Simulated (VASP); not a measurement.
Input of a VASP 6.6.1 run:

The input INCAR:

```
PREC = Accurate ; ENCUT = 520
EDIFF = 1E-6 ; ISMEAR = 1
SIGMA = 0.05 ; LREAL = F
LASPH = T ; NELM = 80
ALGO = Normal ; ISIF = 2
LWAVE = F ; LCHARG = F
GGA = PS ; NBANDS = 28
```

The input KPOINTS:

```
regular mesh
0
Gamma
  3 3 3
```

The input POSCAR:

```
K3Hg
1.0
    0.0225800000      4.5450000000      4.5190100000
    4.6754500000     -0.0764200000      4.6180100000
    4.5472700000      4.5158200000      0.0517600000
K Hg
3 1
Direct
    0.2513300000      0.2478600000      0.2576400000
    0.7566700000      0.7480600000      0.7436800000
    0.5048100000      0.5088400000      0.4930700000
    0.9942861973      1.0001883182      0.0060492078
```

Potentials or basis: VASP PAW PBE potentials, release 64 (K_sv, Hg).

Launch:

```sh
$ cat potpaw_PBE.64/K_sv/POTCAR potpaw_PBE.64/Hg/POTCAR > POTCAR
$ mpirun -np 1 vasp_std > vasp.out
```

**Question.** Predict the largest force.

**Answer.** 0.068 eV/Å.

**Question.** Predict the pressure.

**Answer.** -0.2 GPa.

Forces in eV/Å, atoms in the order of the input:
```
K   -0.036  0.006  0.000
K    0.055 -0.029  0.028
K   -0.012  0.020 -0.030
Hg  -0.008  0.003  0.001
```

Caveat: the k points lie up to 0.40 Å⁻¹ apart; the PAW data sets were made with another functional, which shifts forces and pressure a little.

The PBEsol single point behind this (4 atoms in its input) took 67 s (wall time) on one MPI rank of Intel Xeon 6975P-C. The host was shared, so the time is rough.
